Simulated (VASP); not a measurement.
# O (C2/m) in VASP: single point with PBE

Aim: the single point of O with PBE.

Everything below comes from runs of VASP 6.6.1. Logs are shortened: lines on timing, memory, paths and dates and some standing lists are left out, and cuts for length are marked.

## (1) The cell of the first run

Symmetry: C2/m, No. 12, monoclinic system. The conventional cell has a = 7.970 Å, b = 5.633 Å, c = 3.711 Å, α = 90.00°, β = 116.30°, γ = 90.00°. Within 1.6 Å of O (site symmetry m) lie 1 O at 1.20 Å. Within 1.6 Å of O (site symmetry m) lie 1 O at 1.20 Å. Within 1.6 Å of O (site symmetry 1) lie 1 O at 1.20 Å.

## (2) Single point, PBE

INCAR reads:

```
SYSTEM = O
  PREC = Accurate
  ENCUT = 520
  EDIFF = 1E-6
  ISMEAR = 0
  SIGMA = 0.01
  LREAL = .False.
  LASPH = .True.
  NELM = 60
  ALGO = Normal
  ISIF = 2
  LWAVE = .False.
  LCHARG = .False.
  GGA = PE
  NBANDS = 34
```

KPOINTS reads:

```
regular mesh
0
Gamma
  4 4 6
  0 0 0
```

POSCAR reads:

```
O
1.0
    3.9850000000     -2.8165000000      0.0000000000
    3.9850000000      2.8165000000      0.0000000000
   -1.6442370000      0.0000000000      3.3268610000
O
8
Direct
    0.8260000000      0.8260000000      0.1740000000
    0.1740000000      0.1740000000      0.8260000000
    0.2480000000      0.2480000000      0.1860000000
    0.7520000000      0.7520000000      0.8140000000
    0.7691000000      0.3029000000      0.1810000000
    0.6971000000      0.2309000000      0.8190000000
    0.2309000000      0.6971000000      0.8190000000
    0.3029000000      0.7691000000      0.1810000000
```

Potentials or basis: VASP PAW PBE potentials, release 64 (O).

On the command line:

```
$ cat potpaw_PBE.64/O/POTCAR > POTCAR
$ mpirun -np 1 vasp_std > vasp.out
```

OUTCAR:

```text
SYSTEM = O
   PREC = Accurate
   ENCUT = 520
   EDIFF = 1E-6
   ISMEAR = 0
   LREAL = .False.
   LASPH = .True.
   NELM = 60
   ISIF = 2
   GGA = PE

 ion  position               nearest neighbor table
   1  0.826  0.826  0.174-   4 1.20
   2  0.174  0.174  0.826-   3 1.20
   3  0.248  0.248  0.186-   2 1.20
   4  0.752  0.752  0.814-   1 1.20
   5  0.769  0.303  0.181-   6 1.20
   6  0.697  0.231  0.819-   5 1.20
   7  0.231  0.697  0.819-   8 1.20
   8  0.303  0.769  0.181-   7 1.20

  LATTYP: Found a base centered monoclinic cell.
 ALAT       =     7.9700000000
 B/A-ratio  =     0.7067754078
 C/A-ratio  =     0.4656210524
 COS(beta)  =    -0.4430711652

  Lattice vectors:

 A1 = (   3.9850000000,  -2.8165000000,   0.0000000000)
 A2 = (   3.9850000000,   2.8165000000,   0.0000000000)
 A3 = (  -1.6442370000,   0.0000000000,   3.3268610000)

Analysis of symmetry for initial positions (statically):
=====================================================================
 Subroutine PRICEL returns:
 Original cell was already a primitive cell.

 Routine SETGRP: Setting up the symmetry group for a
 base centered monoclinic supercell.

 Subroutine GETGRP returns: Found  4 space group operations
 (whereof  4 operations were pure point group operations)
 out of a pool of  4 trial point group operations.

The static configuration has the point symmetry C_2h.

Analysis of symmetry for dynamics (positions and initial velocities):
=====================================================================
 Subroutine PRICEL returns:
 Original cell was already a primitive cell.

 Routine SETGRP: Setting up the symmetry group for a
 base centered monoclinic supercell.

 Subroutine GETGRP returns: Found  4 space group operations
 (whereof  4 operations were pure point group operations)
 out of a pool of  4 trial point group operations.

The dynamic configuration has the point symmetry C_2h.

 Subroutine INISYM returns: Found  4 space group operations
 (whereof  4 operations are pure point group operations),
 and found     1 'primitive' translations

----------------------------------------------------------------------------------------

                                     Primitive cell

  volume of cell :      74.6797

  direct lattice vectors                    reciprocal lattice vectors
     3.985000000 -2.816500000  0.000000000     0.125470514 -0.177525297  0.062011386
     3.985000000  2.816500000  0.000000000     0.125470514  0.177525297  0.062011386
    -1.644237000  0.000000000  3.326861000     0.000000000  0.000000000  0.300583643

  length of vectors
     4.879846027  4.879846027  3.710999788     0.226060817  0.226060817  0.300583643

  position of ions in fractional coordinates (direct lattice)
     0.826000000  0.826000000  0.174000000
     0.174000000  0.174000000  0.826000000
     0.248000000  0.248000000  0.186000000
     0.752000000  0.752000000  0.814000000
     0.769100000  0.302900000  0.181000000
     0.697100000  0.230900000  0.819000000
     0.230900000  0.697100000  0.819000000
     0.302900000  0.769100000  0.181000000

  ion indices of the primitive-cell ions
   primitive index   ion index
                 1           1
                 2           2
                 3           3
                 4           4
                 5           5
                 6           6
                 7           7
                 8           8

----------------------------------------------------------------------------------------

 KPOINTS: regular mesh

Automatic generation of k-mesh.
 Grid dimensions read from file:
 generate k-points for:    4    4    6

 Generating k-lattice:

  Cartesian coordinates                     Fractional coordinates (reciprocal lattice)
     0.031367629 -0.044381324  0.015502847     0.250000000 -0.000000000  0.000000000
     0.031367629  0.044381324  0.015502847    -0.000000000  0.250000000  0.000000000
     0.000000000  0.000000000  0.050097274     0.000000000  0.000000000  0.166666667

  Length of vectors
     0.056515204  0.056515204  0.050097274

  Shift w.r.t. Gamma in fractional coordinates (k-lattice)
     0.000000000  0.000000000  0.000000000

 Subroutine IBZKPT returns following result:
 ===========================================

 Found     34 irreducible k-points:

 Following reciprocal coordinates:
            Coordinates               Weight
  0.000000  0.000000  0.000000      1.000000
  0.250000  0.000000  0.000000      4.000000
  0.500000  0.000000  0.000000      2.000000
  0.250000  0.250000  0.000000      2.000000
  0.500000  0.250000  0.000000      4.000000
 -0.250000  0.250000  0.000000      2.000000
[... 16 lines left out ...]
  0.500000  0.250000  0.333333      4.000000
 -0.250000  0.250000  0.333333      4.000000
 [... further k-points ...]
   k-points           NKPTS =     34   k-points in BZ     NKDIM =     34   number of bands    NBANDS=     34
   number of dos      NEDOS =    301   number of ions     NIONS =      8
   total plane-waves  NPLWV =  36288
   dimension x,y,z NGX =    36 NGY =   36 NGZ =   28
   dimension x,y,z NGXF=    72 NGYF=   72 NGZF=   56
   ions per type =               8
   NGX,Y,Z   is equivalent  to a cutoff of  12.26, 12.26, 12.54 a.u.
   NGXF,Y,Z  is equivalent  to a cutoff of  24.53, 24.53, 25.09 a.u.
 SYSTEM =  O
   PREC   = accura    normal or accurate (medium, high low for compatibility)
   ISTART =      0    job   : 0-new  1-cont  2-samecut
   ICHARG =      2    charge: 1-file 2-atom 10-const
   ISPIN  =      1    spin polarized calculation?
   LNONCOLLINEAR =      F non collinear calculations
   LSORBIT =      F    spin-orbit coupling
   LASPH  =      T    aspherical Exc in radial PAW
   ENCUT  =  520.0 eV  38.22 Ry    6.18 a.u.   9.07  9.07  6.90*2*pi/ulx,y,z
   NELM   =     60;   NELMIN=  2; NELMDL= -5     # of ELM steps
   EDIFF  = 0.1E-05   stopping-criterion for ELM
   LREAL  =      F    real-space projection
   EDIFFG = 0.1E-04   stopping-criterion for IOM
   NSW    =      0    number of steps for IOM
   IBRION =     -1    ionic relax: 0-MD 1-quasi-New 2-CG
   NFREE  =      0    steps in history (QN), initial steepest desc. (CG)
   ISIF   =      2    stress and relaxation
   ISYM   =      2    0-nonsym 1-usesym 2-fastsym
   POTIM  = 0.5000    time-step for ionic-motion
   TEBEG  =    0.0;   TEEND  =   0.0 temperature during run
   PSTRESS=    0.0 pullay stress
   NELECT =      48.0000    total number of electrons
   NUPDOWN=      -1.0000    fix difference up-down
   EMIN   =  10.00;   EMAX   =-10.00  energy-range for DOS
   EFERMI =   0.00;   METHOD = LEGACY
   ISMEAR =     0;   SIGMA  =   0.01  broadening in eV -4-tet -1-fermi 0-gaus
   EFERMI_NEDOS =   21; number of points for ismear=-14 and -15
   IALGO  =     38    algorithm
   IMIX   =      4    mixing-type and parameters
     AMIX     =   0.40;   BMIX     =  1.00
     AMIX_MAG =   1.60;   BMIX_MAG =  1.00
  volume/ion in A,a.u.               =       9.33        63.00
  Fermi-wavevector in a.u.,A,eV,Ry     =   1.412823  2.669848 27.158154  1.996068
  Thomas-Fermi vector in A             =   2.534532
   LORBIT       =      0    0 simple, 1 ext, 2 COOP (PROOUT), +10 PAW based schemes
   GGA     = PE    functional components
   LHFCALC =     F    Hartree Fock is set to
   AEXX    =    0.0000 exact exchange contribution
   IVDW    =     0    specifies the selected vdW correction
   LEPSILON=     F    determine dielectric tensor
   LRPA    =     F    only Hartree local field effects (RPA)
 non-spin polarized calculation
 Gauss-broadening in eV      SIGMA  =   0.01
  energy-cutoff  :      520.00
  volume of cell :       74.68
 maximum number of plane-waves:      2026
   NGX = 19   NGY = 19   NGZ = 13

 number of electron      48.0000007 magnetization

 Free energy of the ion-electron system (eV)
  ---------------------------------------------------
  ext. energy  EPLUGINS =         0.00000000
  ---------------------------------------------------
  free energy    TOTEN  =       -38.23058646 eV

  energy without entropy =      -38.23058295  energy(sigma->0) =      -38.23058471

 E-fermi :   2.1005     XC(G=0): -10.5139

 val. band max:        2.0816745603   @ k =   0.5000   0.5000   0.0000
 cond. band min:       2.1209234818   @ k =   0.5000   0.5000   0.1667
 fundamental gap:      0.0392489215
 Fermi energy:         2.1005021093

 k-point     1 :       0.0000    0.0000    0.0000
  band No.  band energies     occupation
      1     -26.0537      2.00000
      2     -25.2384      2.00000
      3     -25.0201      2.00000
      4     -24.5937      2.00000
      5     -12.2605      2.00000
      6     -11.8031      2.00000
[... 26 lines left out ...]
     33      13.2687      0.00000
     34      14.5574      0.00000

 k-point     2 :       0.2500    0.0000    0.0000
  band No.  band energies     occupation
      1     -25.9511      2.00000
      2     -25.2995      2.00000
      3     -25.0653      2.00000
      4     -24.6134      2.00000
      5     -12.2501      2.00000
      6     -11.8964      2.00000
[... 26 lines left out ...]
     33      13.6435      0.00000
     34      15.0485      0.00000

 k-point     3 :       0.5000    0.0000    0.0000
  band No.  band energies     occupation
      1     -25.7877      2.00000
      2     -25.4547      2.00000
      3     -25.0734      2.00000
      4     -24.6364      2.00000
      5     -12.2343      2.00000
      6     -11.9811      2.00000
[... 26 lines left out ...]
     33      14.8730      0.00000
     34      15.0304      0.00000
[... 704 lines left out ...]
 k-point    23 :       0.5000    0.2500    0.3333
  band No.  band energies     occupation
      1     -25.6598      2.00000
      2     -25.3594      2.00000
      3     -25.1147      2.00000
      4     -24.7199      2.00000
      5     -13.3165      2.00000
      6     -12.4261      2.00000
[... 26 lines left out ...]
     33      14.7003      0.00000
     34      15.6775      0.00000

 k-point    24 :      -0.2500    0.2500    0.3333
  band No.  band energies     occupation
      1     -25.7384      2.00000
      2     -25.3155      2.00000
      3     -25.1609      2.00000
      4     -24.6200      2.00000
      5     -13.2157      2.00000
      6     -12.5539      2.00000
[... 26 lines left out ...]
     33      14.5780      0.00000
     34      15.6835      0.00000

 [... further k-points ...]
[... 5 lines left out ...]
  --------------------------------------------------------------------------------------
  -------------------------------------------------------------------------------------
  Total        1.1146026      2.1321511     17.1143938      0.0000000      0.0000000     -0.1624771
  in kB       23.9126605     45.7431257    367.1718445      0.0000000      0.0000000     -3.4857805
  external PRESSURE =     145.6092102 kB  Pullay stress =       0.0000000 kB

 VOLUME and BASIS-vectors are now :
 -----------------------------------------------------------------------------
  energy-cutoff  :      520.00
  volume of cell :       74.68
      direct lattice vectors                 reciprocal lattice vectors
     3.985000000 -2.816500000  0.000000000     0.125470514 -0.177525297  0.062011386
     3.985000000  2.816500000  0.000000000     0.125470514  0.177525297  0.062011386
    -1.644237000  0.000000000  3.326861000     0.000000000  0.000000000  0.300583643

 POSITION                                       TOTAL-FORCE (eV/Angst)
 -----------------------------------------------------------------------------------
      6.29712      0.00000      0.57887         0.593547      0.000000      2.184143
      0.02864      0.00000      2.74799        -0.593547      0.000000     -2.184143
      1.67073      0.00000      0.61880        -0.665230      0.000000      2.158739
      4.65503      0.00000      2.70806         0.665230      0.000000     -2.158739
      3.97431     -1.31305      0.60216        -0.022363     -0.439874      1.659497
      2.35145     -1.31305      2.72470         0.022363     -0.439874     -1.659497
      2.35145      1.31305      2.72470         0.022363      0.439874     -1.659497
      3.97431      1.31305      0.60216        -0.022363      0.439874      1.659497
 -----------------------------------------------------------------------------------
    total drift:                               -0.000000     -0.000000      0.000000

  FREE ENERGIE OF THE ION-ELECTRON SYSTEM (eV)
  ---------------------------------------------------
  free  energy   TOTEN  =       -38.2305864640 eV

  energy  without entropy=      -38.2305829514  energy(sigma->0) =      -38.23058471
```

It took 49 s on 1 thread of Oxide Virtual Turin-like, shared host; peak memory 0.17 GiB.

What came out:

* Free energy: -38.2306 eV
* Pressure: 14.6 GPa
* Largest force: 2.263 eV/Å
* Band gap on the k mesh: zero (bands 24 and 25 overlap by 0.07 eV)

Forces on the atoms (eV/Å):
```
O    0.594  0.000  2.184
O   -0.594  0.000 -2.184
O   -0.665  0.000  2.159
O    0.665  0.000 -2.159
O   -0.022 -0.440  1.659
O    0.022 -0.440 -1.659
O    0.022  0.440 -1.659
O   -0.022  0.440  1.659
```

Levels at points of the mesh, in eV from the Fermi level:
| k point | band 22 | band 23 | band 24 | band 25 | band 26 | band 27 |
| --- | --- | --- | --- | --- | --- | --- |
| (0.00, 0.00, 0.00) | -1.75 | -1.61 | 0.05 | 1.06 | 1.09 | 1.19 |
| (0.50, 0.00, 0.00) | -1.33 | -0.88 | -0.63 | 0.13 | 0.83 | 1.01 |
| (0.50, 0.50, 0.00) | -1.02 | -0.71 | -0.67 | -0.02 | 0.46 | 0.74 |
| (0.00, 0.00, 0.50) | -2.02 | -1.14 | -0.73 | 1.38 | 1.48 | 1.53 |
| (0.50, 0.00, 0.50) | -1.55 | -0.69 | -0.33 | 0.08 | 0.85 | 1.45 |
| (0.50, 0.50, 0.50) | -0.91 | -0.40 | -0.20 | 0.31 | 0.38 | 0.65 |

Caveat: the standard files for N, O and F lose accuracy on very short bonds; spin is off for a triplet molecule; the stress differs along the axes, from 2 to 37 GPa; this functional lacks dispersion, which holds the molecules together, so the pressure and a relaxed volume are unreliable; forces of over 1 eV/Å act on the atoms, so gaps and moduli don't describe the material at rest.

The gap in the log of VASP goes by the Fermi energy; the results here count the filled bands.